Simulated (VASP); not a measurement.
## AlAs (sol2): relaxation of the atoms with PBEsol

AlAs (sol2):

```xyz
2
Lattice="-0.0149 2.8237 2.8508 2.8237 -0.0149 2.8508 2.8088 2.8088 0.0000" Properties=species:S:1:pos:R:3 pbc="T T T"
Al    0.0000    0.0000   -0.0050
As    1.4044    1.4044    1.4304
```

This cell differs from its parent crystal: strained cell.

```json
{"Program": "VASP 6.6.1", "Task": "relaxation of the atoms", "Functional": "PBEsol", "Potentials or basis": "VASP PAW PBE potentials, release 64 (Al, As)", "Cutoff": "450 eV", "k mesh": "8 × 8 × 8", "Occupations": "gaussian, width 0.02 eV", "Spin": "no spin polarisation", "Dipole correction": "no", "Further INCAR settings": "ALGO = Normal; EDIFF = 1e-07; IBRION = 2; EDIFFG = -0.002; NSW = 60"}
```

* Energy gained by relaxing: 0.0 meV/atom
* Ionic steps: 2
* Pressure after relaxing: 0.6 GPa
* Band gap on the k mesh: 1.24 eV, indirect (least direct gap 1.89 eV)

Stress tensor (GPa, compression positive):
```
0.80 0.55 0.00
0.55 0.80 0.00
0.00 0.00 0.28
```

Final structure:
```
Al As
1.0
    -0.01490    2.82372    2.85075
     2.82372   -0.01490    2.85075
     2.80883    2.80883    0.00000
Al As
1 1
Cartesian
  2.8088 2.8088 5.6968
  1.4044 1.4044 1.4300
```

Levels at points of the mesh, in eV from the valence-band top:
```
           k point  band 1  band 2  band 3  band 4  band 5  band 6  band 7  band 8
(0.00, 0.00, 0.00)  -11.94   -0.10   -0.09    0.00    1.89    4.13    4.21    4.25
(0.50, 0.00, 0.00)  -10.53   -5.67   -0.92   -0.80    2.05    4.54    4.65    7.54
(0.50, 0.50, 0.00)   -9.99   -5.54   -2.26   -2.14    1.28    2.22   10.19   10.23
(0.00, 0.00, 0.50)  -10.50   -5.64   -0.93   -0.89    1.96    4.52    4.56    7.48
(0.50, 0.00, 0.50)   -9.96   -5.48   -2.27   -2.26    1.24    2.12   10.10   10.27
```

Run time: 26 s on 1 thread of Intel Xeon 6975P-C (shared host), peak memory 0.18 GiB.

Caveat: the cell differs from its parent crystal (strained cell); the PAW data sets were made with another functional, which shifts forces and pressure a little. A k mesh can miss the band edges.
